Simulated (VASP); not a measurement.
# ZnGeSb2 (P-4m2) in VASP: further runs

ZnGeSb2 is run at these levels: PBE, r2SCAN; tasks: single point.

All numbers are computed with VASP 6.6.1; they aren't measurements. Logs are shortened: lines on timing, memory, paths and dates and some standing lists are left out, and cuts for length are marked.

## Step 1: The cell of the first run

It takes space group P-4m2 (No. 115, tetragonal). Conventional cell: a = 4.329 Å, b = 4.329 Å, c = 6.077 Å, α = 90.00°, β = 90.00°, γ = 90.00°. Zn (site symmetry -4m2) has 4 Sb at 2.61 Å within 3.4 Å. Sb (site symmetry 2mm) has 2 Zn at 2.61 Å and 2 Ge at 2.68 Å within 3.4 Å. Ge (site symmetry -4m2) has 4 Sb at 2.68 Å within 3.5 Å.

## Step 2: Single point, PBE

Contents of INCAR:

```
ALGO = Normal ; EDIFF = 1E-6
ENCUT = 500 ; GGA = PE
GGA_COMPAT = False ; ISIF = 2
ISMEAR = -1 ; LASPH = True
LCHARG = False ; LREAL = False
LWAVE = False ; NBANDS = 26
NELM = 120 ; PREC = Accurate
SIGMA = 0.02
```

Contents of KPOINTS:

```
k-points
0
Gamma
  6 6 4
```

Contents of POSCAR:

```
ZnGeSb2
1.0
    4.3293953816      0.0000000000      0.0000000000
    0.0000000000      4.3293953816      0.0000000000
    0.0000000000      0.0000000000      6.0774914103
Zn Sb Ge
1 2 1
Direct
    0.0000000000      0.0000000000      0.0000000000
    0.0000000000      0.5000000000      0.2389723065
    0.5000000000      0.0000000000      0.7610276935
    0.5000000000      0.5000000000      0.5000000000
```

Potentials or basis: VASP PAW PBE potentials, release 64 (Zn, Sb, Ge_d).

The run is started by

```
$ cat potpaw_PBE.64/Zn/POTCAR potpaw_PBE.64/Sb/POTCAR potpaw_PBE.64/Ge_d/POTCAR > POTCAR
$ mpirun -np 1 vasp_std > vasp.out
```

OUTCAR:

```text
EDIFF = 1E-6
   ENCUT = 500
   GGA = PE
   ISIF = 2
   ISMEAR = -1
   LASPH = True
   LREAL = False
   NELM = 120
   PREC = Accurate

 ion  position               nearest neighbor table
   1  0.000  0.000  0.000-   2 2.61   3 2.61   2 2.61   3 2.61
   2  0.000  0.500  0.239-   1 2.61   1 2.61   4 2.68   4 2.68
   3  0.500  0.000  0.761-   1 2.61   1 2.61   4 2.68   4 2.68
   4  0.500  0.500  0.500-   2 2.68   3 2.68   3 2.68   2 2.68

  LATTYP: Found a simple tetragonal cell.
 ALAT       =     4.3293953816
 C/A-ratio  =     1.4037737085

  Lattice vectors:

 A1 = (   4.3293953816,   0.0000000000,   0.0000000000)
 A2 = (   0.0000000000,   4.3293953816,   0.0000000000)
 A3 = (   0.0000000000,   0.0000000000,   6.0774914103)

Analysis of symmetry for initial positions (statically):
=====================================================================
 Subroutine PRICEL returns:
 Original cell was already a primitive cell.

 Routine SETGRP: Setting up the symmetry group for a
 simple tetragonal supercell.

 Subroutine GETGRP returns: Found  8 space group operations
 (whereof  8 operations were pure point group operations)
 out of a pool of 16 trial point group operations.

The static configuration has the point symmetry D_2d.

Analysis of symmetry for dynamics (positions and initial velocities):
=====================================================================
 Subroutine PRICEL returns:
 Original cell was already a primitive cell.

 Routine SETGRP: Setting up the symmetry group for a
 simple tetragonal supercell.

 Subroutine GETGRP returns: Found  8 space group operations
 (whereof  8 operations were pure point group operations)
 out of a pool of 16 trial point group operations.

The dynamic configuration has the point symmetry D_2d.

 Subroutine INISYM returns: Found  8 space group operations
 (whereof  8 operations are pure point group operations),
 and found     1 'primitive' translations

----------------------------------------------------------------------------------------

                                     Primitive cell

  volume of cell :     113.9145

  direct lattice vectors                    reciprocal lattice vectors
[... 87 lines left out ...]
   LSORBIT =      F    spin-orbit coupling
   LASPH  =      T    aspherical Exc in radial PAW
   ENCUT  =  500.0 eV  36.75 Ry    6.06 a.u.   7.89  7.89 11.08*2*pi/ulx,y,z
   NELM   =    120;   NELMIN=  2; NELMDL= -5     # of ELM steps
   EDIFF  = 0.1E-05   stopping-criterion for ELM
   LREAL  =      F    real-space projection
   EDIFFG = 0.1E-04   stopping-criterion for IOM
   NSW    =      0    number of steps for IOM
   IBRION =     -1    ionic relax: 0-MD 1-quasi-New 2-CG
   NFREE  =      0    steps in history (QN), initial steepest desc. (CG)
   ISIF   =      2    stress and relaxation
   ISYM   =      2    0-nonsym 1-usesym 2-fastsym
   POTIM  = 0.5000    time-step for ionic-motion
   TEBEG  =    0.0;   TEEND  =   0.0 temperature during run
   PSTRESS=    0.0 pullay stress
   NELECT =      36.0000    total number of electrons
   NUPDOWN=      -1.0000    fix difference up-down
   EMIN   =  10.00;   EMAX   =-10.00  energy-range for DOS
   EFERMI =   0.00;   METHOD = LEGACY
   ISMEAR =    -1;   SIGMA  =   0.02  broadening in eV -4-tet -1-fermi 0-gaus
   EFERMI_NEDOS =   21; number of points for ismear=-14 and -15
   IALGO  =     38    algorithm
   IMIX   =      4    mixing-type and parameters
     AMIX     =   0.40;   BMIX     =  1.00
     AMIX_MAG =   1.60;   BMIX_MAG =  1.00
  volume/ion in A,a.u.               =      28.48       192.18
  Fermi-wavevector in a.u.,A,eV,Ry     =   1.115106  2.107244 16.918311  1.243461
  Thomas-Fermi vector in A             =   2.251707
   LORBIT       =      0    0 simple, 1 ext, 2 COOP (PROOUT), +10 PAW based schemes
   GGA     = PE    functional components
   LHFCALC =     F    Hartree Fock is set to
   AEXX    =    0.0000 exact exchange contribution
   IVDW    =     0    specifies the selected vdW correction
   LEPSILON=     F    determine dielectric tensor
   LRPA    =     F    only Hartree local field effects (RPA)
 non-spin polarized calculation
  energy-cutoff  :      500.00
  volume of cell :      113.91
 maximum number of plane-waves:      2916
 NGX is ok and might be reduce to    32

 number of electron      35.9999982 magnetization

 Free energy of the ion-electron system (eV)
  ---------------------------------------------------
  ext. energy  EPLUGINS =         0.00000000
  ---------------------------------------------------
  free energy    TOTEN  =       -13.87588697 eV

  energy without entropy =      -13.87499405  energy(sigma->0) =      -13.87544051

 E-fermi :   4.5703     XC(G=0):  -9.0773

 val. band max:        4.5554926188   @ k =   0.1667   0.0000   0.0000
 cond. band min:       4.5897870406   @ k =   0.5000   0.5000   0.0000
 fundamental gap:      0.0342944217
 Fermi energy:         4.5703234730

 k-point     1 :       0.0000    0.0000    0.0000
  band No.  band energies     occupation
      1     -20.4886      2.00000
      2     -20.4886      2.00000
      3     -20.4874      2.00000
      4     -20.4781      2.00000
      5     -20.4688      2.00000
      6      -7.3453      2.00000
[... 685 lines left out ...]
     25      10.9191      0.00000
     26      11.1515      0.00000

 [... further k-points ...]

------------------------ aborting loop because EDIFF is reached ----------------------------------------

  FORCE on cell =-STRESS in cart. coord.  units (eV):
  Direction    XX          YY          ZZ          XY          YZ          ZX
  --------------------------------------------------------------------------------------
  -------------------------------------------------------------------------------------
  Total        1.3616949      1.3616949      1.2980720      0.0000000      0.0000000      0.0000000
  in kB       19.1518853     19.1518853     18.2570461      0.0000000      0.0000000      0.0000000
  external PRESSURE =      18.8536056 kB  Pullay stress =       0.0000000 kB

 VOLUME and BASIS-vectors are now :
 -----------------------------------------------------------------------------
  energy-cutoff  :      500.00
  volume of cell :      113.91
      direct lattice vectors                 reciprocal lattice vectors
     4.329395382  0.000000000  0.000000000     0.230979135  0.000000000  0.000000000
     0.000000000  4.329395382  0.000000000     0.000000000  0.230979135  0.000000000
     0.000000000  0.000000000  6.077491410     0.000000000  0.000000000  0.164541574

 POSITION                                       TOTAL-FORCE (eV/Angst)
 -----------------------------------------------------------------------------------
      0.00000      0.00000      0.00000        -0.000000      0.000000      0.000000
      0.00000      2.16470      1.45235         0.000000      0.000000     -0.070780
      2.16470      0.00000      4.62514        -0.000000      0.000000      0.070780
      2.16470      2.16470      3.03875        -0.000000     -0.000000      0.000000
 -----------------------------------------------------------------------------------
    total drift:                                0.000000      0.000000     -0.000000

  FREE ENERGIE OF THE ION-ELECTRON SYSTEM (eV)
  ---------------------------------------------------
  free  energy   TOTEN  =       -13.8758869681 eV

  energy  without entropy=      -13.8749940514  energy(sigma->0) =      -13.87544051
```

OSZICAR:

```text
N       E                     dE             d eps       ncg     rms          rms(c)
DAV:   1     0.251067460296E+03    0.25107E+03   -0.16223E+04  1768   0.205E+03
DAV:   2     0.207088889212E+02   -0.23036E+03   -0.22329E+03  1624   0.507E+02
DAV:   3    -0.126776527434E+02   -0.33387E+02   -0.33108E+02  1904   0.133E+02
DAV:   4    -0.140376845981E+02   -0.13600E+01   -0.13583E+01  1756   0.287E+01
DAV:   5    -0.140668333151E+02   -0.29149E-01   -0.29146E-01  1880   0.469E+00    0.502E+00
DAV:   6    -0.139020904346E+02    0.16474E+00   -0.70632E-01  1870   0.153E+01    0.337E+00
DAV:   7    -0.138771311732E+02    0.24959E-01   -0.13439E-01  1802   0.420E+00    0.150E+00
DAV:   8    -0.138748122596E+02    0.23189E-02   -0.26688E-02  1910   0.140E+00    0.170E-01
DAV:   9    -0.138754752865E+02   -0.66303E-03   -0.28331E-03  1778   0.469E-01    0.797E-02
DAV:  10    -0.138758381802E+02   -0.36289E-03   -0.58354E-04  1682   0.222E-01    0.231E-02
DAV:  11    -0.138758677904E+02   -0.29610E-04   -0.60712E-05  1878   0.863E-02    0.123E-02
DAV:  12    -0.138758864358E+02   -0.18645E-04   -0.37034E-05  1640   0.366E-02    0.431E-03
DAV:  13    -0.138758869681E+02   -0.53230E-06   -0.17543E-06  1580   0.197E-02
   1 F= -.13875887E+02 E0= -.13875441E+02  d E =-.892917E-03
```

stdout:

```text
POSCAR found type information on POSCAR ZnSbGe
 POSCAR found :  3 types and       4 ions
 scaLAPACK will be used
 LDA part: xc-table for (Slater+PW92), standard interpolation
 POSCAR, INCAR and KPOINTS ok, starting setup
 FFT: planning ... GRIDC
 FFT: planning ... GRID_SOFT
 FFT: planning ... GRID
 WAVECAR not read
 entering main loop
```

It took 72 s on 1 thread of Intel Xeon (Emerald Rapids), shared host; peak memory 0.27 GiB.

What came out:

| Item | Value |
| --- | --- |
| Free energy | -13.8759 eV |
| Pressure | 1.9 GPa |
| Largest force | 0.071 eV/Å |
| Band gap on the k mesh | zero (bands 18 and 19 overlap by 0.65 eV) |

Forces in eV/Å, atoms in the order of the input:
```
Zn   0.000  0.000  0.000
Sb   0.000  0.000 -0.071
Sb   0.000  0.000  0.071
Ge   0.000  0.000  0.000
```

Caveat: spin-orbit coupling is left out, which moves the levels of the heavy elements.

## Step 3: Single point, r2SCAN

POSCAR is that of step 2.

Contents of INCAR.step1:

```
SYSTEM = ZnGeSb2
PREC     = Accurate       ! precision mode
ENCUT    = 550            ! plane-wave cutoff, eV
ISMEAR   = -1             ! smearing method
SIGMA    = 0.02           ! smearing width, eV
LREAL    = .FALSE.        ! projectors in reciprocal space
LASPH    = .TRUE.         ! aspherical terms in the spheres
NELM     = 120            ! most SCF steps
NBANDS   = 26             ! bands
GGA      = PE             ! functional
ALGO     = Normal         ! electronic algorithm
EDIFF    = 1E-5           ! SCF threshold, eV
LWAVE    = .TRUE.         ! write WAVECAR
LCHARG   = .FALSE.        ! write CHGCAR
GGA_COMPAT= .FALSE.
```

Contents of INCAR.step2:

```
SYSTEM = ZnGeSb2
PREC     = Accurate       ! precision mode
ENCUT    = 550            ! plane-wave cutoff, eV
EDIFF    = 1E-6           ! SCF threshold, eV
ISMEAR   = -1             ! smearing method
SIGMA    = 0.02           ! smearing width, eV
LREAL    = .FALSE.        ! projectors in reciprocal space
LASPH    = .TRUE.         ! aspherical terms in the spheres
NELM     = 120            ! most SCF steps
ALGO     = Normal         ! electronic algorithm
ISIF     = 2              ! what is computed and relaxed
LWAVE    = .FALSE.        ! write WAVECAR
LCHARG   = .TRUE.         ! write CHGCAR
METAGGA  = R2SCAN         ! meta-GGA
LMIXTAU  = .TRUE.       
LELF     = .TRUE.         ! ELF
LVHAR    = .TRUE.       
NBANDS   = 26             ! bands
ISTART   = 1            
GGA_COMPAT= .FALSE.
```

Contents of KPOINTS:

```
Automatic mesh
0
G
  6 6 4
  0 0 0
```

Potentials or basis: VASP PAW PBE potentials, release 64 (Zn, Sb, Ge_d).

The run is started by

```
$ cat potpaw_PBE.64/Zn/POTCAR potpaw_PBE.64/Sb/POTCAR potpaw_PBE.64/Ge_d/POTCAR > POTCAR
$ cp INCAR.step1 INCAR
$ mpirun -np 1 vasp_std > vasp.out
$ cp INCAR.step2 INCAR
$ mpirun -np 1 vasp_std > vasp.out
```

Run time: 5.9 min. Hardware: 1 thread of Intel Xeon (Emerald Rapids), shared host; peak memory 0.32 GiB.

It converged, with:

- Free energy: -74.3021 eV
- Pressure: 0.1 GPa
- Largest force: 0.019 eV/Å
- Band gap on the k mesh: zero (bands 18 and 19 overlap by 0.61 eV)

Forces on the atoms (eV/Å):
```
Zn   0.000  0.000  0.000
Sb   0.000  0.000 -0.019
Sb   0.000  0.000  0.019
Ge   0.000  0.000  0.000
```

Levels at points of the mesh, in eV from the Fermi level:
```
           k point  band 14  band 15  band 16  band 17  band 18  band 19  band 20  band 21  band 22  band 23
(0.00, 0.00, 0.00)    -3.07    -3.07    -0.48    -0.18     0.10     0.10     1.08     2.14     2.62     2.62
(0.50, 0.00, 0.00)    -4.55    -3.70    -3.24    -2.20    -0.68     1.01     3.40     3.64     4.03     5.10
(0.50, 0.50, 0.00)    -5.48    -3.66    -2.87    -2.87    -1.92     0.18     1.35     1.35     2.11     7.55
(0.00, 0.00, 0.50)    -3.43    -2.54    -2.54    -1.28    -1.28     0.85     0.92     3.51     3.57     4.74
(0.50, 0.00, 0.50)    -5.79    -2.15    -1.76    -0.91    -0.58    -0.51     1.82     3.04     3.39     4.20
(0.50, 0.50, 0.50)    -5.21    -4.20    -3.45    -3.45    -2.90     2.70     3.99     3.99     4.10     5.19
```

Caveat: the PAW data sets were made with another functional, which shifts forces and pressure a little; spin-orbit coupling is left out, which moves the levels of the heavy elements.

The gap in the log of VASP goes by the Fermi energy; the results here count the filled bands.